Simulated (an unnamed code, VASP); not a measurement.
**NiSb2 in VASP and in the unnamed code**

```
Ni Sb
1.0
     5.86201    0.00000    0.00000
     0.00000    5.86201    0.00000
     0.00000    0.00000    3.77573
Ni Sb
2 4
Cartesian
  0.0000 0.0000 0.0000
  2.9310 2.9310 1.8879
  1.7938 1.7938 0.0000
  1.1372 4.7248 1.8879
  4.0682 4.0682 0.0000
  4.7248 1.1372 1.8879
```

Alike in both runs: task relaxation of cell and atoms; functional PBE; k mesh 4 × 4 × 4; occupations gaussian, width 0.1 eV; no spin polarisation.

|  | VASP | unnamed code |
| --- | --- | --- |
| version | VASP 6.6.1 | unnamed code |
| potentials or method | VASP PAW PBE potentials, release 64 (Ni, Sb) | scalar-relativistic, plane waves, PAW |
| plane-wave cutoff (eV) | 600 | 420 |
| valence electrons in the cell | 40 | 96 |

|  | VASP | unnamed code | unnamed code less VASP |
| --- | --- | --- | --- |
| gap on the k mesh at the Fermi level, each at its own relaxed structure (eV) | none | none | - |
| relaxed volume (Å³/atom) | 23.03 | 23.07 | +0.037 |
| relaxed length of the cell vector where the two differ most in proportion (Å) | 5.886 | 5.892 | +0.0064 |

A gap of «none» marks a metal or a gap that the smearing closes. VASP's potentials hold 40 valence electrons a cell and the unnamed code's 96, so a difference there can come from the potentials and not from the codes.

The k mesh is coarse, so the values compare programs but aren't converged. Spin-orbit coupling is off throughout. Noted on VASP's run: the highest band is partly filled, so the run has too few bands.

Cost of the runs:

- unnamed code: 27 s of wall time on 1 thread of an Intel Xeon Platinum 8581C (Emerald Rapids), started by `dft run input.yaml --threads 1 --pin off --max-ram 2560MiB --backend cpu --events-out ev --progress --plain --runs-dir out`.

Each time is that of a single run on a shared host, so it is rough. The unnamed code's time covers its whole relaxation, of 5 steps. The unnamed code was a development build.
